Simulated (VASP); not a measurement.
RbBr: single point with PBE

The system is RbBr.

```
Rb Br
1.0
     0.00000    6.85400    6.85400
     3.42700    0.00000    3.42700
     3.42700    3.42700    0.00000
Rb Br
2 2
Direct
  0.99759 0.98874 0.98981
  0.52094 0.99504 0.01271
  0.25099 0.51612 0.48275
  0.73285 0.49562 0.54073
```

```json
{
  "Program": "VASP 6.6.1",
  "Task": "single point",
  "Functional": "PBE",
  "Potentials or basis": "VASP PAW PBE potentials, release 64 (Rb_sv, Br)",
  "Cutoff": "520 eV",
  "k mesh": "3 × 5 × 5",
  "Occupations": "fermi-dirac, width 0.08 eV",
  "Spin": "no spin polarisation"
}
```

* Pressure: 1.3 GPa
* Largest force: 0.516 eV/Å
* Band gap on the k mesh: 4.25 eV

Forces on the atoms (eV/Å):
```
Rb   0.055  0.148  0.102
Rb   0.113 -0.301 -0.404
Br   0.018  0.051 -0.077
Br  -0.186  0.102  0.379
```

Stress tensor (GPa, compression positive):
```
 1.15  0.02  0.06
 0.02  1.33 -0.09
 0.06 -0.09  1.47
```

Levels at points of the mesh, in eV from the valence-band top:
| k point | band 13 | band 14 | band 15 | band 16 | band 17 | band 18 | band 19 | band 20 |
| --- | --- | --- | --- | --- | --- | --- | --- | --- |
| (0.00, 0.00, 0.00) | -0.54 | -0.09 | -0.03 | 0.00 | 4.25 | 6.69 | 7.10 | 7.16 |

Wall time 2.4 min on 1 thread of AMD EPYC 7R13 Processor (Zen 3) (shared host), peak memory 0.32 GiB.

PBE gaps usually lie below the measured ones, often by a third to a half.
